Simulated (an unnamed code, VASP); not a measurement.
## CsCl: VASP beside the unnamed code

INCAR

```
SYSTEM = CsCl
PREC = Accurate
ENCUT = 400
EDIFF = 1E-8
ISMEAR = -1
SIGMA = 0.02
LREAL = .False.
LASPH = .True.
NELM = 120
ALGO = Normal
ISIF = 2
LWAVE = .False.
LCHARG = .False.
LEFG = .True.
NBANDS = 15
GGA_COMPAT = .False.
```

The input KPOINTS:

```
regular mesh
0
Gamma
  6 6 6
  0 0 0
```

File POSCAR:

```
CsCl
1.0
    0.0702000000      3.5451000000      3.5451000000
    3.5451000000      0.0702000000      3.5451000000
    3.5451000000      3.5451000000      0.0702000000
Cs Cl
1 1
Direct
    0.0000000000      0.0000000000      0.0000000000
    0.5000000000      0.5000000000      0.5000000000
```

Input for the unnamed code:

```yaml
crystal:
  lattice:
    - [0.0702, 3.5451, 3.5451]
    - [3.5451, 0.0702, 3.5451]
    - [3.5451, 3.5451, 0.0702]
  atoms:
    - { symbol: Cs, position: [0.0, 0.0, 0.0] }
    - { symbol: Cl, position: [0.5, 0.5, 0.5] }
kpoints:
  mp_grid: { grid: [6, 6, 6] }
scf:
  occupations: { method: fermi_dirac, width: 0.02 }
hamiltonian:
  xc: lda
  pseudopotentials: { kind: all_electron, datasets: crystal }
output:
  forces: true
  stress: true
  eigenvalues: true
  efg: { contact_densities: true }
```

Change from the starting cell: equal xy, yz and zx shear strains of +2 %, crystal datasets.

Alike in both runs: task electric field gradients; functional LDA; k mesh 6 × 6 × 6; occupations fermi-dirac, width 0.02 eV; no spin polarisation.

|  | VASP | unnamed code |
| --- | --- | --- |
| version | VASP 6.6.1 | unnamed code |
| potentials or method | VASP PAW LDA potentials, release 64 (Cs_sv, Cl), cutoff 400 eV | all-electron PAW with datasets made for the crystal, scalar-relativistic |

The unnamed code gave:

- gap on the k mesh at the Fermi level (eV): 4.47
- pressure (GPa): -1.7
- traceless stress, the component that is largest in VASP (GPa): -0.10
- size of Vzz on the site where it differs most (V/Å²): 9.8

Q: What did VASP give for the same quantities?

A: gap on the k mesh at the Fermi level (eV): 4.47; pressure (GPa): -1.7; traceless stress, the component that is largest in VASP (GPa): -0.10; size of Vzz on the site where it differs most (V/Å²): 9.4.

LDA's correlation is that of Perdew and Zunger in VASP and of Perdew and Wang (1992) in the unnamed code. The unnamed code ran all-electron here, and VASP with PAW potentials.

Spin-orbit coupling is off throughout.

Run times:

- unnamed code: 5.3 s of wall time on 1 thread of an Arm Neoverse V2, started by `dft run input.yaml --threads 1 --pin off --max-ram 3072MiB --backend cpu --events-out ev --progress --plain --runs-dir out`.

Each time is that of a single run on a shared host, so it is rough. A run may also have computed things that aren't shown. The unnamed code was a development build.
